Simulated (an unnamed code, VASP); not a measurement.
**Two plane-wave programs on KNaHCl**

```xyz
8
Lattice="4.4884 0.0000 0.0000 0.0000 4.4884 0.0000 0.0000 0.0000 9.7865" Properties=species:S:1:pos:R:3 pbc="T T T"
K     0.0000    2.2442    3.2200
K     2.2442    0.0000    6.5665
Na    0.0000    2.2442    9.1652
Na    2.2442    0.0000    0.6214
H     0.0000    0.0000    0.0000
H     2.2442    2.2442    0.0000
Cl    0.0000    2.2442    6.3898
Cl    2.2442    0.0000    3.3968
```

Change from the starting cell: species swapped into the CaNiBN type (P4/nmm, No. 129).

Alike in both runs: functional PBE; k mesh 3 × 3 × 2; occupations gaussian, width 0.15 eV; no spin polarisation.

The unnamed code relaxed the structure, and its values are those at the end. VASP's run is a single point on that final structure, the one shown.

```csv
,VASP,unnamed code
version,VASP 6.6.1,unnamed code
potentials or method,"VASP PAW PBE potentials, release 64 (K_sv, Na_pv, H, Cl)","scalar-relativistic, plane waves, PAW"
plane-wave cutoff (eV),520,420
valence electrons in the cell,48,52
```

|  | VASP | unnamed code | unnamed code less VASP |
| --- | --- | --- | --- |
| gap on the k mesh at the Fermi level (eV) | 1.99 | 1.99 | +0.002 |
| least direct gap on the mesh (eV) | 1.99 | 1.99 | +0.002 |
| pressure (GPa) | -0.1 | -0.1 | 0.00 |
| rms of the force components (eV/Å) | 0.021 | 0.021 | -0.0001 |

VASP's potentials hold 48 valence electrons a cell and the unnamed code's 52, so a difference there can come from the potentials and not from the codes.

The k mesh is coarse, so the values compare programs but aren't converged.

Run times:

- unnamed code: 23 s of wall time on 1 thread of an Arm Neoverse V1, started by `dft run input.yaml --threads 1 --pin off --max-ram 2560MiB --backend cpu --events-out ev --progress --plain --runs-dir out`.

Each time is that of a single run on a shared host, so it is rough. The unnamed code's time covers its whole relaxation, of 8 steps. The unnamed code was a development build.
